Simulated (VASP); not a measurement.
Runs of VASP 6.6.1 on TiO2. The structure is that of space group I4_1/amd (No. 141), or close to it. The cells are those of the table. 

```tsv
task	level	potentials or basis	cell	k mesh	cutoff (eV)	gap on the mesh (eV)	pressure (GPa)
single point	LDA	VASP PAW LDA potentials, release 64 (Ti_sv, O_h)	a = 5.565 Å, angles 139.4, 139.4, 58.7°, 6 atoms	10 × 10 × 10	1340	1.89	(a)
relaxation of the atoms	PBE	VASP PAW PBE potentials, release 64 (Ti_sv, O)	atoms relaxed from a = 5.458 Å, angles 139.4, 139.4, 58.7°, 6 atoms	8 × 8 × 8	520	2.11	5.4
relaxation of cell and atoms	RPBE	VASP PAW PBE potentials, release 64 (Ti_sv, O)	relaxed from a = 5.458 Å, angles 139.4, 139.4, 58.7°, 6 atoms	10 × 10 × 10	600	(b)	0.0
relaxation of cell and atoms	PBE	VASP PAW PBE potentials, release 64 (Ti_sv, O)	relaxed to 10 GPa from a = 5.458 Å, angles 139.4, 139.4, 58.7°, 6 atoms	10 × 10 × 10	600	2.05	10.0
```

Alike in all rows: no spin polarisation; smearing fermi-dirac 0.05 eV.

Task: Fill in the values left out.

Result: (a) -16.7; (b) 2.12.

Caveats: the cell stands under tension (at least some runs); the PAW data sets were made with another functional, which shifts forces and pressure a little (at least some runs); the cell is relaxed towards a set pressure, so the run minimises the enthalpy, not the energy (at least some runs).

A k mesh can miss the band edges.

Wall time of the runs with 6 atoms in the input: PBE relaxation, 6.6 min; LDA single point, 24 min; PBE cell relaxation, 24 min; RPBE cell relaxation, 51 min. They ran on one MPI rank of various Intel Xeon processors. Launch command: `mpirun -np 1 vasp_std > vasp.out`. This isn't a like-for-like benchmark. The hosts were shared with other jobs, which can slow a run.
